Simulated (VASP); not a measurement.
The system is CsGe3Cl.

```xyz
5
Lattice="5.0698 0.0000 0.0000 0.0000 5.0698 0.0000 0.0000 0.0000 5.0698" Properties=species:S:1:pos:R:3 pbc="T T T"
Cs    0.0000    0.0000    0.0000
Ge    0.0000    2.5349    2.5349
Ge    2.5349    0.0000    2.5349
Ge    2.5349    2.5349    0.0000
Cl    2.5349    2.5349    2.5349
```

The cell was generated, and may not be a known phase.

| Item | Value |
| --- | --- |
| Program | VASP 6.6.1 |
| Task | relaxation of cell and atoms |
| Functional | PBE |
| Potentials or basis | VASP PAW PBE potentials, release 64 (Cs_sv, Ge_d, Cl) |
| Cutoff | 600 eV |
| k mesh | 4 × 4 × 4 |
| Occupations | gaussian, width 0.1 eV |
| Spin | no spin polarisation |

At the start: pressure 5.7 GPa; volume 26.06 Å³/atom.

**Question.** How do energy, volume and symmetry change on relaxing?

**Answer.** Over 4 steps the energy falls by 75.8 meV/atom and the volume is 31.21 Å³/atom (+19.8 %); space group Pm-3m (No. 221, to 0.1 Å) before and after.

Step by step:
```tsv
step	energy change (eV)	largest force (eV/Å)	pressure (GPa)	volume (Å³)
1	0.0000	0.0000	5.73	130.31
2	-0.3581	0.0000	1.07	148.69
3	-0.3768	0.0000	-0.23	157.74
4	-0.3790	0.0000	-0.11	156.05
```

Final structure:
```yaml
crystal:
  lattice:
    - [5.38384, 0.00000, 0.00000]
    - [0.00000, 5.38384, 0.00000]
    - [0.00000, 0.00000, 5.38384]
  atoms:
    - { symbol: Cs, position: [0.00000, 0.00000, 0.00000] }
    - { symbol: Ge, position: [0.00000, 0.50000, 0.50000] }
    - { symbol: Ge, position: [0.50000, 0.00000, 0.50000] }
    - { symbol: Ge, position: [0.50000, 0.50000, 0.00000] }
    - { symbol: Cl, position: [0.50000, 0.50000, 0.50000] }
```

Caveat: the volume moved by over 15 % at a fixed basis, so the end points are rough.

Timing: the PBE cell relaxation behind this (5 atoms in its input) took 3 min of wall time on one MPI rank of AMD EPYC 7R43 (Zen 3). Command: `mpirun -np 1 vasp_std > vasp.out`. The host was shared with other jobs, which can slow a run.
